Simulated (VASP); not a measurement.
# Ni (Fm-3m) in VASP: a series of runs

Ni is run at these levels: r2SCAN; tasks: single point.

Everything below comes from runs of VASP 6.6.1. Logs are shortened: lines on timing, memory, paths and dates and some standing lists are left out, and cuts for length are marked.

### Step 1. The cell of the first run

It takes space group Fm-3m (No. 225, cubic). The conventional cell has a = 3.466 Å, b = 3.466 Å, c = 3.466 Å, α = 90.00°, β = 90.00°, γ = 90.00°. Within 3.2 Å of Ni (site symmetry m-3m) lie 12 Ni at 2.45 Å.

### Step 2. Single point, r2SCAN

File POSCAR:

```
Ni
1.0
    0.0000000000      1.7330608651      1.7330608651
    1.7330608651      0.0000000000      1.7330608651
    1.7330608651      1.7330608651      0.0000000000
Ni
1
Direct
    0.0000000000      0.0000000000      0.0000000000
```

File INCAR.step1:

```
SYSTEM = Ni
ALGO     = Normal         ! electronic algorithm
EDIFF    = 1E-4           ! SCF threshold, eV
ENCUT    = 520            ! plane-wave cutoff, eV
GGA      = PE             ! functional
ISMEAR   = -1             ! smearing method
LASPH    = .True.         ! aspherical terms in the spheres
LCHARG   = .False.        ! write CHGCAR
LREAL    = .False.        ! projectors in reciprocal space
LWAVE    = .True.         ! write WAVECAR
NBANDS   = 11             ! bands
NELM     = 60             ! most SCF steps
PREC     = Accurate       ! precision mode
SIGMA    = 0.1            ! smearing width, eV
```

File INCAR.step2:

```
SYSTEM = Ni
ALGO     = Normal         ! electronic algorithm
EDIFF    = 1E-7           ! SCF threshold, eV
ENCUT    = 520            ! plane-wave cutoff, eV
ISIF     = 2              ! what is computed and relaxed
ISMEAR   = -1             ! smearing method
ISTART   = 1            
LASPH    = .True.         ! aspherical terms in the spheres
LCHARG   = .True.         ! write CHGCAR
LELF     = .True.         ! ELF
LMIXTAU  = .True.       
LREAL    = .False.        ! projectors in reciprocal space
LVHAR    = .True.       
LWAVE    = .False.        ! write WAVECAR
METAGGA  = R2SCAN         ! meta-GGA
NBANDS   = 11             ! bands
NELM     = 60             ! most SCF steps
PREC     = Accurate       ! precision mode
SIGMA    = 0.1            ! smearing width, eV
```

File KPOINTS:

```
k-points
0
Gamma
  25 25 25
  0 0 0
```

Potentials or basis: VASP PAW PBE potentials, release 64 (Ni).

On the command line:

```bash
cat potpaw_PBE.64/Ni/POTCAR > POTCAR
cp INCAR.step1 INCAR
mpirun -np 1 vasp_std > vasp.out
cp INCAR.step2 INCAR
mpirun -np 1 vasp_std > vasp.out
```

OUTCAR:

```text
SYSTEM = Ni
   EDIFF = 1E-7
   ENCUT = 520
   ISIF = 2
   ISMEAR = -1
   ISTART = 1
   LASPH = .True.
   LREAL = .False.
   METAGGA = R2SCAN
   NELM = 60
   PREC = Accurate

 ion  position               nearest neighbor table
   1  0.000  0.000  0.000-

  LATTYP: Found a face centered cubic cell.
 ALAT       =     3.4661217302

  Lattice vectors:

 A1 = (   0.0000000000,   1.7330608651,   1.7330608651)
 A2 = (   1.7330608651,   0.0000000000,   1.7330608651)
 A3 = (   1.7330608651,   1.7330608651,   0.0000000000)

Analysis of symmetry for initial positions (statically):
=====================================================================
 Subroutine PRICEL returns:
 Original cell was already a primitive cell.

 Routine SETGRP: Setting up the symmetry group for a
 face centered cubic supercell.

 Subroutine GETGRP returns: Found 48 space group operations
 (whereof 48 operations were pure point group operations)
 out of a pool of 48 trial point group operations.

The static configuration has the point symmetry O_h .

Analysis of symmetry for dynamics (positions and initial velocities):
=====================================================================
 Subroutine PRICEL returns:
 Original cell was already a primitive cell.

 Routine SETGRP: Setting up the symmetry group for a
 face centered cubic supercell.

 Subroutine GETGRP returns: Found 48 space group operations
 (whereof 48 operations were pure point group operations)
 out of a pool of 48 trial point group operations.

The dynamic configuration has the point symmetry O_h .

 Subroutine INISYM returns: Found 48 space group operations
 (whereof 48 operations are pure point group operations),
 and found     1 'primitive' translations

----------------------------------------------------------------------------------------

                                     Primitive cell

  volume of cell :      10.4105

  direct lattice vectors                    reciprocal lattice vectors
     0.000000000  1.733060865  1.733060865    -0.288506890  0.288506890  0.288506890
     1.733060865  0.000000000  1.733060865     0.288506890 -0.288506890  0.288506890
     1.733060865  1.733060865  0.000000000     0.288506890  0.288506890 -0.288506890

  length of vectors
     2.450918180  2.450918180  2.450918180     0.499708591  0.499708591  0.499708591

  position of ions in fractional coordinates (direct lattice)
     0.000000000  0.000000000  0.000000000

  ion indices of the primitive-cell ions
   primitive index   ion index
                 1           1

----------------------------------------------------------------------------------------

 KPOINTS: k-points

Automatic generation of k-mesh.
 Grid dimensions read from file:
 generate k-points for:   25   25   25

 Generating k-lattice:

  Cartesian coordinates                     Fractional coordinates (reciprocal lattice)
    -0.011540276  0.011540276  0.011540276     0.040000000  0.000000000  0.000000000
     0.011540276 -0.011540276  0.011540276     0.000000000  0.040000000  0.000000000
     0.011540276  0.011540276 -0.011540276     0.000000000  0.000000000  0.040000000

  Length of vectors
     0.019988344  0.019988344  0.019988344

  Shift w.r.t. Gamma in fractional coordinates (k-lattice)
     0.000000000  0.000000000  0.000000000

 Subroutine IBZKPT returns following result:
 ===========================================

 Found    455 irreducible k-points:

 Following reciprocal coordinates:
            Coordinates               Weight
  0.000000  0.000000  0.000000      1.000000
  0.040000  0.000000  0.000000      8.000000
  0.080000  0.000000  0.000000      8.000000
  0.120000  0.000000  0.000000      8.000000
  0.160000  0.000000  0.000000      8.000000
  0.200000  0.000000  0.000000      8.000000
[... 16 lines left out ...]
  0.400000  0.040000  0.000000     24.000000
  0.440000  0.040000  0.000000     24.000000
 [... further k-points ...]
   k-points           NKPTS =    455   k-points in BZ     NKDIM =    455   number of bands    NBANDS=     11
   number of dos      NEDOS =    301   number of ions     NIONS =      1
   total plane-waves  NPLWV =   5832
   dimension x,y,z NGX =    18 NGY =   18 NGZ =   18
   dimension x,y,z NGXF=    36 NGYF=   36 NGZF=   36
   ions per type =               1
   NGX,Y,Z   is equivalent  to a cutoff of  12.21, 12.21, 12.21 a.u.
   NGXF,Y,Z  is equivalent  to a cutoff of  24.42, 24.42, 24.42 a.u.
 SYSTEM =  Ni
   PREC   = accura    normal or accurate (medium, high low for compatibility)
   ISTART =      1    job   : 0-new  1-cont  2-samecut
   ICHARG =      0    charge: 1-file 2-atom 10-const
   ISPIN  =      1    spin polarized calculation?
   LNONCOLLINEAR =      F non collinear calculations
   LSORBIT =      F    spin-orbit coupling
   LASPH  =      T    aspherical Exc in radial PAW
   ENCUT  =  520.0 eV  38.22 Ry    6.18 a.u.   4.56  4.56  4.56*2*pi/ulx,y,z
   NELM   =     60;   NELMIN=  2; NELMDL=  0     # of ELM steps
   EDIFF  = 0.1E-06   stopping-criterion for ELM
   LREAL  =      F    real-space projection
   EDIFFG = 0.1E-05   stopping-criterion for IOM
   NSW    =      0    number of steps for IOM
   IBRION =     -1    ionic relax: 0-MD 1-quasi-New 2-CG
   NFREE  =      0    steps in history (QN), initial steepest desc. (CG)
   ISIF   =      2    stress and relaxation
   ISYM   =      2    0-nonsym 1-usesym 2-fastsym
   POTIM  = 0.5000    time-step for ionic-motion
   TEBEG  =    0.0;   TEEND  =   0.0 temperature during run
   PSTRESS=    0.0 pullay stress
   NELECT =      10.0000    total number of electrons
   NUPDOWN=      -1.0000    fix difference up-down
   EMIN   =  10.00;   EMAX   =-10.00  energy-range for DOS
   EFERMI =   0.00;   METHOD = LEGACY
   ISMEAR =    -1;   SIGMA  =   0.10  broadening in eV -4-tet -1-fermi 0-gaus
   EFERMI_NEDOS =   21; number of points for ismear=-14 and -15
   IALGO  =     38    algorithm
   IMIX   =      4    mixing-type and parameters
     AMIX     =   0.40;   BMIX     =  1.00
     AMIX_MAG =   1.60;   BMIX_MAG =  1.00
  volume/ion in A,a.u.               =      10.41        70.25
  Fermi-wavevector in a.u.,A,eV,Ry     =   1.615292  3.052459 35.499885  2.609168
  Thomas-Fermi vector in A             =   2.710063
   LORBIT       =      0    0 simple, 1 ext, 2 COOP (PROOUT), +10 PAW based schemes
   METAGGA = R2SCAN    functional components
   LHFCALC =     F    Hartree Fock is set to
   AEXX    =    0.0000 exact exchange contribution
   IVDW    =     0    specifies the selected vdW correction
   LEPSILON=     F    determine dielectric tensor
   LRPA    =     F    only Hartree local field effects (RPA)
 non-spin polarized calculation
  energy-cutoff  :      520.00
  volume of cell :       10.41
 maximum number of plane-waves:       295
   NGX =  9   NGY =  9   NGZ =  9

 number of electron       9.9999995 magnetization

 Free energy of the ion-electron system (eV)
  ---------------------------------------------------
  ext. energy  EPLUGINS =         0.00000000
  ---------------------------------------------------
  free energy    TOTEN  =       -11.87377806 eV

  energy without entropy =      -11.79233796  energy(sigma->0) =      -11.83305801

 E-fermi :   9.6245     XC(G=0): -14.6581

 val. band max:        9.6236611838   @ k =   0.4800   0.2000   0.0000
 cond. band min:       9.6257789818   @ k =   0.4800   0.3600   0.0400
 fundamental gap:      0.0021177980
 Fermi energy:         9.6245200945

 k-point     1 :       0.0000    0.0000    0.0000
  band No.  band energies     occupation
      1       0.1297      2.00000
      2       7.6085      2.00000
      3       7.6085      2.00000
      4       7.6085      2.00000
      5       8.7271      1.99975
      6       8.7271      1.99975
      7      34.7582      0.00000
      8      39.4320      0.00000
      9      39.4320      0.00000
     10      39.4322      0.00000
     11      42.3367      0.00000

 k-point     2 :       0.0400    0.0000    0.0000
  band No.  band energies     occupation
      1       0.1971      2.00000
      2       7.5889      2.00000
      3       7.6244      2.00000
      4       7.6244      2.00000
      5       8.7200      1.99976
      6       8.7200      1.99976
      7      34.5923      0.00000
      8      38.3299      0.00000
      9      39.2503      0.00000
     10      39.2504      0.00000
     11      42.5933      0.00000

 k-point     3 :       0.0800    0.0000    0.0000
  band No.  band energies     occupation
      1       0.3979      2.00000
      2       7.5326      2.00000
      3       7.6688      2.00000
      4       7.6688      2.00000
      5       8.7021      1.99980
      6       8.7021      1.99980
      7      33.8476      0.00000
      8      36.8755      0.00000
      9      38.8402      0.00000
     10      38.8404      0.00000
     11      43.2041      0.00000

 k-point     4 :       0.1200    0.0000    0.0000
  band No.  band energies     occupation
      1       0.7276      2.00000
      2       7.4480      2.00000
      3       7.7308      2.00000
      4       7.7308      2.00000
      5       8.6840      1.99984
      6       8.6840      1.99984
      7      32.2277      0.00000
      8      36.1332      0.00000
      9      38.3761      0.00000
     10      38.3762      0.00000
     11      43.6027      0.00000
[... 239 lines left out ...]
 k-point    22 :       0.3600    0.0400    0.0000
  band No.  band energies     occupation
      1       4.0957      2.00000
      2       7.4699      2.00000
      3       7.6336      2.00000
      4       7.6920      2.00000
      5       9.2393      1.95844
      6       9.3127      1.91524
      7      20.6892      0.00000
      8      33.6750      0.00000
      9      35.3126      0.00000
     10      37.7189      0.00000
     11      39.9778      0.00000

 k-point    23 :       0.4000    0.0400    0.0000
  band No.  band energies     occupation
      1       4.4975      2.00000
      2       7.5566      2.00000
      3       7.6298      2.00000
      4       7.9163      2.00000
      5       9.4399      1.72734
      6       9.4629      1.66861
      7      18.9986      0.00000
      8      33.3698      0.00000
      9      35.3157      0.00000
     10      37.1131      0.00000
     11      39.7751      0.00000

 k-point    24 :       0.4400    0.0400    0.0000
  band No.  band energies     occupation
      1       4.7249      2.00000
      2       7.5090      2.00000
      3       7.5795      2.00000
      4       8.4312      1.99999
      5       9.5312      1.43538
      6       9.7178      0.56472
      7      17.5743      0.00000
      8      33.1327      0.00000
      9      35.4343      0.00000
     10      36.5548      0.00000
     11      39.7315      0.00000

 [... further k-points ...]
[... 5 lines left out ...]
  --------------------------------------------------------------------------------------
  -------------------------------------------------------------------------------------
  Total        0.0441668      0.0441668      0.0441668      0.0000000      0.0000000      0.0000000
  in kB        6.7972844      6.7972844      6.7972844      0.0000000      0.0000000      0.0000000
  external PRESSURE =       6.7972844 kB  Pullay stress =       0.0000000 kB

 VOLUME and BASIS-vectors are now :
 -----------------------------------------------------------------------------
  energy-cutoff  :      520.00
  volume of cell :       10.41
      direct lattice vectors                 reciprocal lattice vectors
     0.000000000  1.733060865  1.733060865    -0.288506890  0.288506890  0.288506890
     1.733060865  0.000000000  1.733060865     0.288506890 -0.288506890  0.288506890
     1.733060865  1.733060865  0.000000000     0.288506890  0.288506890 -0.288506890

 POSITION                                       TOTAL-FORCE (eV/Angst)
 -----------------------------------------------------------------------------------
      0.00000      0.00000      0.00000         0.000000      0.000000      0.000000
 -----------------------------------------------------------------------------------
    total drift:                                0.000000     -0.000000      0.000000

  FREE ENERGIE OF THE ION-ELECTRON SYSTEM (eV)
  ---------------------------------------------------
  free  energy   TOTEN  =       -11.8737780587 eV

  energy  without entropy=      -11.7923379567  energy(sigma->0) =      -11.83305801
```

Run time: 2 min. Hardware: 1 thread of AMD EPYC 9R45 (Zen 5), shared host; peak memory 0.13 GiB.

What came out:

```
Free energy            : -11.8738 eV
Pressure               : 0.7 GPa
Band gap on the k mesh : zero (band 5 reaches 9.80 eV, above the bottom of band 6 at 8.68 eV)
```

Caveat: the PAW data sets were made with another functional, which shifts forces and pressure a little; the run has no spin polarisation.

(Continued in part 2 of 2.)
